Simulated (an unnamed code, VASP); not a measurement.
Ga3Te2O in VASP and in the unnamed code

```xyz
6
Lattice="6.4765 0.0000 0.0000 -3.2382 5.6088 0.0000 0.0000 0.0000 3.5553" Properties=species:S:1:pos:R:3 pbc="T T T"
Ga    3.2382    0.0000    1.7776
Ga    1.6191    2.8044    1.7776
Ga   -1.6191    2.8044    1.7776
Te    0.0000    3.7392    0.0000
Te    3.2382    1.8696    0.0000
O     0.0000    0.0000    0.0000
```

Change from the starting cell: species swapped into the DyB2Ru3 type (P6/mmm, No. 191).

Alike in both runs: task single point; functional PBE; k mesh 3 × 3 × 6; occupations gaussian, width 0.1 eV; no spin polarisation.

|  | VASP | unnamed code |
| --- | --- | --- |
| version | VASP 6.6.1 | unnamed code |
| potentials or method | VASP PAW PBE potentials, release 64 (Ga_d, Te, O) | scalar-relativistic, plane waves, PAW |
| plane-wave cutoff (eV) | 520 | 420 |
| valence electrons in the cell | 57 | 77 |

VASP gave:

```
gap on the k mesh at the Fermi level (eV)                     : none
pressure (GPa)                                                : 19.3
traceless stress, the component that is largest in VASP (GPa) : 11.95
```

Question: Which values does the unnamed code return?

Answer: gap on the k mesh at the Fermi level (eV): none; pressure (GPa): 19.2; traceless stress, the component that is largest in VASP (GPa): 11.85.

A gap of «none» marks a metal or a gap that the smearing closes. VASP's potentials hold 57 valence electrons a cell and the unnamed code's 77, so a difference there can come from the potentials and not from the codes.

The k mesh is coarse, so the values compare programs but aren't converged. Spin-orbit coupling is off throughout.

How long it took:

|  | VASP | unnamed code |
| --- | --- | --- |
| wall time | not given | 12 s |
| run on | 1 core | 1 thread |
| processor | virtual AMD Turin | Intel Xeon at 2.5 GHz (Skylake/Cascade Lake) |
| launch command | `mpirun -np 1 vasp_std > vasp.out` | `dft run input.yaml --threads 1 --pin off --max-ram 2560MiB --backend cpu --events-out ev --progress --plain --runs-dir out` |

Each run was timed once on a host shared with other jobs, which can slow it. A run may also have computed things that aren't shown. The unnamed code was a development build.
